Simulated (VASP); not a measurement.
WSe2, 6 atoms in the cell. The cell holds a slab with vacuum, 6 atoms: a = 3.285 Å, b = 3.285 Å, c = 24.239 Å, α = 90.00°, β = 90.00°, γ = 120.00°. 

- Program: VASP 6.6.1
- Task: single point
- Functional: PBE
- Dispersion: D3(BJ)
- Potentials or basis: VASP PAW PBE potentials, release 64 (Se, W_sv)
- Cutoff: 520 eV
- k mesh: 9 × 9 × 1
- Occupations: gaussian, width 0.05 eV
- Spin: no spin polarisation
- Dipole correction: yes
- Further INCAR settings: ALGO = Normal; EDIFF = 1e-07; NBANDS = 35

Potentials or basis: VASP PAW PBE potentials, release 64 (Se, W_sv).

Run with:

```console
$ cat potpaw_PBE.64/Se/POTCAR potpaw_PBE.64/W_sv/POTCAR > POTCAR
$ mpirun -np 1 vasp_std > vasp.out
```

Hardware: 1 thread of AMD EPYC 7R13 Processor (Zen 3), with other jobs on the host.

Q: Estimate the wall time of this run.

A: Wall time 120 s on 1 thread of AMD EPYC 7R13 Processor (Zen 3), on a shared host, peak memory 0.32 GiB. Counts: scf iterations 23, k points 12.
